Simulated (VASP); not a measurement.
# Hf2N: single point with r2SCAN

The system is Hf2N.

```
Hf N
1.0
     5.36940    0.06761   -0.01008
     0.06761    5.34101   -0.02194
    -0.00615   -0.01339    3.27972
Hf N
4 2
Direct
  0.30514 0.31552 0.00229
  0.71498 0.70473 0.99322
  0.79143 0.20864 0.48451
  0.20563 0.80248 0.50196
  0.00258 0.00491 0.98263
  0.50186 0.50260 0.52120
```

- Program: VASP 6.6.1
- Task: single point
- Functional: r2SCAN
- Potentials or basis: VASP PAW PBE potentials, release 64 (Hf_pv, N)
- Cutoff: 520 eV
- k mesh: 4 × 4 × 6
- Occupations: gaussian, width 0.1 eV
- Spin: no spin polarisation

```json
{"Pressure": "-4.3 GPa", "Largest force": "1.455 eV/Å", "Band gap on the k mesh": "zero (band 25 reaches 7.04 eV, above the bottom of band 26 at 4.55 eV)"}
```

Forces on the atoms (eV/Å):
```
Hf  -0.996 -1.056  0.106
Hf  -0.133  0.362  0.314
Hf   0.681 -0.396  0.404
Hf   0.276  0.365 -0.223
N    0.182  0.306  0.522
N   -0.011  0.418 -1.124
```

Stress tensor (GPa, compression positive):
```
-4.56 -3.46  0.27
-3.46 -2.36  1.01
 0.27  1.01 -5.91
```

Levels at points of the mesh, in eV from the Fermi level:
| k point | band 21 | band 22 | band 23 | band 24 | band 25 | band 26 | band 27 | band 28 | band 29 | band 30 |
| --- | --- | --- | --- | --- | --- | --- | --- | --- | --- | --- |
| (0.00, 0.00, 0.00) | -3.81 | -2.06 | -0.46 | 1.00 | 1.19 | 1.23 | 1.30 | 1.72 | 1.97 | 2.12 |
| (0.50, 0.00, 0.00) | -2.68 | -2.46 | -1.15 | -0.87 | 1.37 | 1.60 | 1.94 | 2.01 | 2.08 | 2.28 |
| (0.00, 0.50, 0.00) | -2.64 | -2.50 | -1.10 | -0.87 | 1.33 | 1.49 | 2.01 | 2.08 | 2.20 | 2.39 |
| (0.50, 0.50, 0.00) | -1.95 | -1.89 | -1.36 | -1.26 | 1.12 | 1.27 | 1.49 | 1.75 | 1.85 | 2.03 |
| (0.00, 0.00, 0.50) | -1.67 | -1.59 | -1.35 | -1.29 | -1.21 | -1.12 | 2.26 | 2.48 | 3.89 | 4.07 |
| (0.50, 0.00, 0.50) | -1.86 | -1.73 | -1.29 | -1.22 | -1.10 | -0.86 | 1.72 | 1.90 | 3.66 | 3.94 |
| (0.00, 0.50, 0.50) | -1.95 | -1.89 | -1.35 | -1.24 | -1.03 | -0.93 | 1.89 | 2.07 | 3.99 | 4.18 |
| (0.50, 0.50, 0.50) | -1.80 | -1.62 | -0.79 | -0.71 | -0.59 | -0.55 | 1.16 | 1.29 | 2.78 | 2.92 |

Wall time 5.1 min on 1 thread of AMD EPYC 9R45 96-Core Processor (Zen 5) (shared host), peak memory 0.25 GiB.

Caveat: the PAW data sets were made with another functional, which shifts forces and pressure a little; spin-orbit coupling is left out, which moves the levels of the heavy elements.
